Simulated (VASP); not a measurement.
Set up this calculation in VASP 6.6.1, as the native input.

```
Task                    : single point
Functional              : PBEsol
Potentials or basis     : VASP PAW PBE potentials, release 64 (Li_sv, Cl)
Cutoff                  : 520 eV
k mesh                  : 6 × 6 × 6
Occupations             : gaussian, width 0.02 eV
Spin                    : no spin polarisation
Dipole correction       : no
k mesh for the DOS      : 9 × 9 × 9
Occupations for the DOS : tetrahedron
Further INCAR settings  : ALGO = Normal; EDIFF = 1e-06; NBANDS = 18
```

The system is LiCl.

```xyz
4
Lattice="2.0206 1.1666 7.1221 -2.0206 1.1666 7.1221 0.0000 -2.3331 7.1221" Properties=species:S:1:pos:R:3 pbc="T T T"
Li    0.0000    0.0000   18.8707
Li    0.0000    0.0000    2.4956
Cl    0.0000    0.0000    4.9773
Cl    0.0000    0.0000   16.3889
```

These files were run (other wordings do the same):

POSCAR

```
LiCl
1.0
    2.0205536099      1.1665671706      7.1220712216
   -2.0205536099      1.1665671706      7.1220712216
    0.0000000000     -2.3331343412      7.1220712216
Li Cl
2 2
Direct
    0.8832005636      0.8832005636      0.8832005636
    0.1167994364      0.1167994364      0.1167994364
    0.2329510365      0.2329510365      0.2329510365
    0.7670489635      0.7670489635      0.7670489635
```

INCAR.step1

```
  PREC = Accurate
  ENCUT = 520
  EDIFF = 1E-6
  ISMEAR = 0
  SIGMA = 0.02
  LREAL = F
  LASPH = T
  NELM = 60
  ALGO = Normal
  ISIF = 2
  LWAVE = F
  LCHARG = T
  GGA = PS
  NBANDS = 18
```

KPOINTS.step1

```
regular mesh
0
Gamma
  6 6 6
```

INCAR.step2

```
  PREC = Accurate
  ENCUT = 520
  EDIFF = 1E-6
  ISMEAR = -5
  SIGMA = 0.02
  LREAL = F
  LASPH = T
  NELM = 60
  ALGO = Normal
  ISIF = 2
  LWAVE = F
  LCHARG = F
  GGA = PS
  LORBIT = 11
  NBANDS = 18
  NEDOS = 2001
  ICHARG = 11
```

KPOINTS.step2

```
regular mesh
0
Gamma
  9 9 9
```

Potentials or basis: VASP PAW PBE potentials, release 64 (Li_sv, Cl).

Run with:

```sh
$ cat potpaw_PBE.64/Li_sv/POTCAR potpaw_PBE.64/Cl/POTCAR > POTCAR
$ cp INCAR.step1 INCAR
$ cp KPOINTS.step1 KPOINTS
$ mpirun -np 1 vasp_std > vasp.out
$ cp INCAR.step2 INCAR
$ cp KPOINTS.step2 KPOINTS
$ mpirun -np 1 vasp_std > vasp.out
```

It gave:

* Valence electrons inside the program's atomic spheres: Li 2.06; Cl 5.14

It took 3.1 min on 1 thread of Intel(R) Xeon(R) 6975P-C (Granite Rapids), with other jobs on the host, peak memory 0.45 GiB.
